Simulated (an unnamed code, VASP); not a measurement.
**One calculation of InGaP2, two programs**

```
In Ga P
1.0
     3.90362    0.00000    0.00000
     0.00000    3.90362    0.00000
     0.00000    0.00000    5.52055
In Ga P
1 1 2
Direct
  0.50000 0.50000 0.50000
  0.00000 0.00000 0.00000
  0.50000 0.00000 0.75000
  0.00000 0.50000 0.25000
```

Alike in both runs: task single point; functional PBE; k mesh 4 × 4 × 4; occupations gaussian, width 0.1 eV; no spin polarisation.

|  | VASP | unnamed code |
| --- | --- | --- |
| version | VASP 6.6.1 | unnamed code |
| potentials or method | VASP PAW PBE potentials, release 64 (In_d, Ga_d, P), cutoff 520 eV | scalar-relativistic, plane waves, PAW |
| valence electrons in the cell | 36 | 36 |

|  | VASP | unnamed code | unnamed code less VASP |
| --- | --- | --- | --- |
| gap on the k mesh at the Fermi level (eV) | 1.29 | 1.29 | +0.004 |
| least direct gap on the mesh (eV) | 1.40 | 1.40 | +0.004 |
| pressure (GPa) | 11.2 | 11.3 | +0.07 |
| traceless stress, the component that is largest in VASP (GPa) | -0.66 | -0.66 | 0.000 |
| rms of the force components (eV/Å) | 0.811 | 0.816 | +0.0052 |

Atom by atom the forces differ by 0.005 eV/Å (rms over components).

Cost of the runs:

- unnamed code: 2.6 s of wall time on 1 thread of an AMD EPYC 7R43 (Zen 3), started by `dft run input.yaml --threads 1 --pin off --max-ram 2560MiB --backend cpu --events-out ev --progress --plain --runs-dir out`.

Each time is that of a single run on a shared host, so it is rough. A run may also have computed things that aren't shown. The unnamed code was a development build. These times show the scale of the cost.
